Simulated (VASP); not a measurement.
Here is a VASP 6.6.1 calculation.

INCAR

```
PREC = Accurate
ENCUT = 520
EDIFF = 1E-8
ISMEAR = 0
SIGMA = 0.15
LREAL = F
LASPH = T
NELM = 100
ALGO = Normal
ISIF = 2
LWAVE = F
LCHARG = F
GGA = PE
IBRION = 8
NSW = 1
```

File KPOINTS:

```
Automatic mesh
0
Gamma
  18 18 10
```

POSCAR

```
Ti
1.0
    2.9382568838      0.0000000000      0.0000000000
   -1.4691284419      2.5446051042      0.0000000000
    0.0000000000      0.0000000000      4.6505573013
Ti
2
Direct
    0.3333333333      0.6666666667      0.2500000000
    0.6666666667      0.3333333333      0.7500000000
```

Potentials or basis: VASP PAW PBE potentials, release 64 (Ti_sv).

The run is started by

```bash
$ cat potpaw_PBE.64/Ti_sv/POTCAR > POTCAR
$ mpirun -np 1 vasp_std > vasp.out
```

(1) Estimate the highest phonon frequency at Γ.

Results:

(1) 184 cm⁻¹.

Time and hardware: the PBE phonon run behind this took 16 min on one MPI rank of Intel Xeon 6975P-C (Granite Rapids). The host was shared with other jobs.
